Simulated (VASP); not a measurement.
# InSb in VASP: single point with PBE

Aim: the single point of InSb with PBE.

Everything below comes from runs of VASP 6.6.1. Logs are shortened: lines on timing, memory, paths and dates and some standing lists are left out, and cuts for length are marked.

## Step 1: The cell of the first run

The typed cell holds 2 atoms: a = 2.958 Å, b = 5.503 Å, c = 3.089 Å, α = 90.00°, β = 90.00°, γ = 90.00°.

## Step 2: Single point, PBE, non-collinear spin, zero start, spin-orbit coupling

Input file INCAR:

```
SYSTEM = InSb
PREC     = Accurate       ! precision mode
ENCUT    = 500            ! plane-wave cutoff, eV
EDIFF    = 1E-6           ! SCF threshold, eV
ISMEAR   = -5             ! smearing method
SIGMA    = 0.1            ! smearing width, eV
LREAL    = .FALSE.        ! projectors in reciprocal space
LASPH    = .TRUE.         ! aspherical terms in the spheres
NELM     = 200            ! most SCF steps
ALGO     = Normal         ! electronic algorithm
ISIF     = 2              ! what is computed and relaxed
LWAVE    = .FALSE.        ! write WAVECAR
LCHARG   = .TRUE.         ! write CHGCAR
MAGMOM   = 0 0 0 0 0 0    ! initial moments
LORBIT   = 11             ! projections on sites
LSORBIT  = .TRUE.         ! spin-orbit coupling
GGA_COMPAT= .FALSE.      
LORBMOM  = .TRUE.       
GGA      = PE             ! functional
LVHAR    = .TRUE.       
NBANDS   = 30             ! bands
```

Input file KPOINTS:

```
Automatic mesh
0
G
  8 6 8
  0 0 0
```

Input file POSCAR:

```
InSb
1.0
    2.9575249612      0.0000000000      0.0000000000
    0.0000000000      5.5027366311      0.0000000000
    0.0000000000      0.0000000000      3.0894502983
In Sb
1 1
Direct
    0.0000000000      0.0000000000      0.1250514137
    0.0000000000      0.5000000000      0.6249485863
```

Potentials or basis: VASP PAW PBE potentials, release 64 (In_d, Sb).

The run is started by

```
> cat potpaw_PBE.64/In_d/POTCAR potpaw_PBE.64/Sb/POTCAR > POTCAR
> mpirun -np 1 vasp_ncl > vasp.out
```

OUTCAR:

```text
SYSTEM = InSb
   PREC = Accurate
   ENCUT = 500
   EDIFF = 1E-6
   ISMEAR = -5
   LREAL = .FALSE.
   LASPH = .TRUE.
   NELM = 200
   ISIF = 2
   LORBIT = 11
   LSORBIT = .TRUE.
   GGA = PE

 ion  position               nearest neighbor table
   1  0.000  0.000  0.125-   2 3.16   2 3.16   2 3.16   2 3.16
   2  0.000  0.500  0.625-   1 3.16   1 3.16   1 3.16   1 3.16

  LATTYP: Found a simple orthorhombic cell.
 ALAT       =     2.9575249612
 B/A-ratio  =     1.0446066690
 C/A-ratio  =     1.8605883985

  Lattice vectors:

 A1 = (  -2.9575249612,   0.0000000000,   0.0000000000)
 A2 = (   0.0000000000,   0.0000000000,   3.0894502983)
 A3 = (   0.0000000000,   5.5027366311,   0.0000000000)

Analysis of symmetry for initial positions (statically):
=====================================================================
 Subroutine PRICEL returns:
 Original cell was already a primitive cell.

 Routine SETGRP: Setting up the symmetry group for a
 simple orthorhombic supercell.

 Subroutine GETGRP returns: Found  4 space group operations
 (whereof  4 operations were pure point group operations)
 out of a pool of  8 trial point group operations.

The static configuration has the point symmetry C_2v.

Analysis of symmetry for dynamics (positions and initial velocities):
=====================================================================
 Subroutine PRICEL returns:
 Original cell was already a primitive cell.

 Routine SETGRP: Setting up the symmetry group for a
 simple orthorhombic supercell.

 Subroutine GETGRP returns: Found  4 space group operations
 (whereof  4 operations were pure point group operations)
 out of a pool of  8 trial point group operations.

The dynamic configuration has the point symmetry C_2v.

Analysis of structural, dynamic, and magnetic symmetry:
=====================================================================
 Subroutine PRICEL returns:
 Original cell was already a primitive cell.

 Routine SETGRP: Setting up the symmetry group for a
 simple orthorhombic supercell.

 Subroutine GETGRP returns: Found  4 space group operations
 (whereof  4 operations were pure point group operations)
 out of a pool of  8 trial point group operations.

The overall configuration has the point symmetry C_2v.

 Subroutine INISYM returns: Found  4 space group operations
 (whereof  4 operations are pure point group operations),
 and found     1 'primitive' translations

----------------------------------------------------------------------------------------

[... 971 lines left out ...]
    total drift:                                0.000000     -0.000000      0.000010

  FREE ENERGIE OF THE ION-ELECTRON SYSTEM (eV)
  ---------------------------------------------------
  free  energy   TOTEN  =        -6.5463545762 eV

  energy  without entropy=       -6.5463545762  energy(sigma->0) =       -6.54635458

 orbital moment (x)

 # of ion     p       d       tot
 ----------------------------------------
  1         0.000   0.000   0.000
  2         0.000   0.000   0.000
 ----------------------------------------
            0.000   0.000   0.000

 orbital moment (y)

 # of ion     p       d       tot
 ----------------------------------------
  1         0.000   0.000   0.000
  2         0.000   0.000   0.000
 ----------------------------------------
            0.000   0.000   0.000

 orbital moment (z)

 # of ion     p       d       tot
 ----------------------------------------
  1         0.000   0.000   0.000
  2         0.000   0.000   0.000
 ----------------------------------------
            0.000   0.000   0.000

 Spin-Orbit-Coupling matrix elements

 Ion:    1  E_soc:     -0.0738877
 l=   1
     0.0000000    -0.0054094    -0.0065014
    -0.0054094     0.0000000    -0.0058215
    -0.0065014    -0.0058215     0.0000000
 l=   2
     0.0000000    -0.0012583     0.0000000    -0.0013087    -0.0050427
    -0.0012583     0.0000000    -0.0038173    -0.0012794    -0.0013383
     0.0000000    -0.0038173     0.0000000    -0.0038791     0.0000000
    -0.0013087    -0.0012794    -0.0038791     0.0000000    -0.0012877
    -0.0050427    -0.0013383     0.0000000    -0.0012877     0.0000000
 l=   3
     0.0000000     0.0000000     0.0000000     0.0000000     0.0000000     0.0000000     0.0000000
     0.0000000     0.0000000     0.0000000     0.0000000     0.0000000     0.0000000     0.0000000
     0.0000000     0.0000000     0.0000000     0.0000000     0.0000000     0.0000000     0.0000000
     0.0000000     0.0000000     0.0000000     0.0000000     0.0000000     0.0000000     0.0000000
     0.0000000     0.0000000     0.0000000     0.0000000     0.0000000     0.0000000     0.0000000
     0.0000000     0.0000000     0.0000000     0.0000000     0.0000000     0.0000000     0.0000000
     0.0000000     0.0000000     0.0000000     0.0000000     0.0000000     0.0000000     0.0000000

 Ion:    2  E_soc:     -0.1441777
 l=   1
     0.0000000    -0.0241674    -0.0247643
    -0.0241674     0.0000000    -0.0227718
    -0.0247643    -0.0227718     0.0000000
 l=   2
     0.0000000    -0.0000228     0.0000000    -0.0000122    -0.0000997
    -0.0000228     0.0000000    -0.0001168     0.0000033    -0.0000165
     0.0000000    -0.0001168     0.0000000    -0.0000845     0.0000000
    -0.0000122     0.0000033    -0.0000845     0.0000000    -0.0000360
    -0.0000997    -0.0000165     0.0000000    -0.0000360     0.0000000
 l=   3
     0.0000000     0.0000000     0.0000000     0.0000000     0.0000000     0.0000000     0.0000000
     0.0000000     0.0000000     0.0000000     0.0000000     0.0000000     0.0000000     0.0000000
     0.0000000     0.0000000     0.0000000     0.0000000     0.0000000     0.0000000     0.0000000
     0.0000000     0.0000000     0.0000000     0.0000000     0.0000000     0.0000000     0.0000000
     0.0000000     0.0000000     0.0000000     0.0000000     0.0000000     0.0000000     0.0000000
     0.0000000     0.0000000     0.0000000     0.0000000     0.0000000     0.0000000     0.0000000
     0.0000000     0.0000000     0.0000000     0.0000000     0.0000000     0.0000000     0.0000000

 total charge

# of ion       s       p       d       tot
------------------------------------------
    1        0.967   0.595   9.860  11.421
    2        1.211   1.172   0.045   2.428
--------------------------------------------------
tot          2.178   1.766   9.904  13.849

 magnetization (x)

# of ion       s       p       d       tot
------------------------------------------
    1        0.000   0.000   0.000   0.000
    2        0.000   0.000   0.000   0.000
--------------------------------------------------
tot          0.000   0.000   0.000   0.000

 magnetization (y)

# of ion       s       p       d       tot
------------------------------------------
    1        0.000   0.000   0.000   0.000
    2        0.000   0.000   0.000   0.000
--------------------------------------------------
tot          0.000   0.000   0.000   0.000

 magnetization (z)

# of ion       s       p       d       tot
------------------------------------------
    1        0.000   0.000   0.000   0.000
    2        0.000   0.000   0.000   0.000
--------------------------------------------------
tot          0.000   0.000   0.000   0.000
```

OSZICAR:

```text
N       E                     dE             d eps       ncg     rms          rms(c)
DAV:   1     0.147836506194E+03    0.14784E+03   -0.71882E+03  9606   0.130E+03
DAV:   2     0.745226613720E+01   -0.14038E+03   -0.13522E+03  9788   0.346E+02
DAV:   3    -0.605244059838E+01   -0.13505E+02   -0.13214E+02 12224   0.115E+02
DAV:   4    -0.655167201503E+01   -0.49923E+00   -0.49791E+00 11608   0.225E+01
DAV:   5    -0.657811383428E+01   -0.26442E-01   -0.26450E-01 14528   0.497E+00    0.400E+00
DAV:   6    -0.655205002208E+01    0.26064E-01   -0.46302E-02 12804   0.391E+00    0.222E+00
DAV:   7    -0.654639133458E+01    0.56587E-02   -0.15555E-02 13394   0.179E+00    0.110E+00
DAV:   8    -0.654632318589E+01    0.68149E-04   -0.17932E-03 14386   0.448E-01    0.225E-01
DAV:   9    -0.654634392321E+01   -0.20737E-04   -0.72389E-04 12386   0.429E-01    0.437E-02
DAV:  10    -0.654636649229E+01   -0.22569E-04   -0.34880E-05 14250   0.751E-02    0.186E-02
DAV:  11    -0.654636027488E+01    0.62174E-05   -0.23726E-06 11132   0.181E-02    0.108E-02
DAV:  12    -0.654635455280E+01    0.57221E-05   -0.70862E-07  8316   0.817E-03    0.357E-03
DAV:  13    -0.654635457623E+01   -0.23429E-07   -0.19281E-07  5874   0.651E-03
   1 F= -.65463546E+01 E0= -.65463546E+01  d E =0.000000E+00  mag=     0.0000     0.0000     0.0000
```

Wall time 8.9 min (1 thread of Intel Xeon 8259CL, shared host); peak memory 0.48 GiB.

Results:

```yaml
Free_energy: -6.5464 eV
Pressure: 7.8 GPa
Net_moment: 0.00 μB per cell
Valence_electrons_inside_the_program's_atomic_spheres: In 11.42; Sb 2.43
```

Moments on the atoms (μB; x, y, z):
```
In  0.00 0.00 0.00
Sb  0.00 0.00 0.00
```

Caveat: the cell stands under pressure.
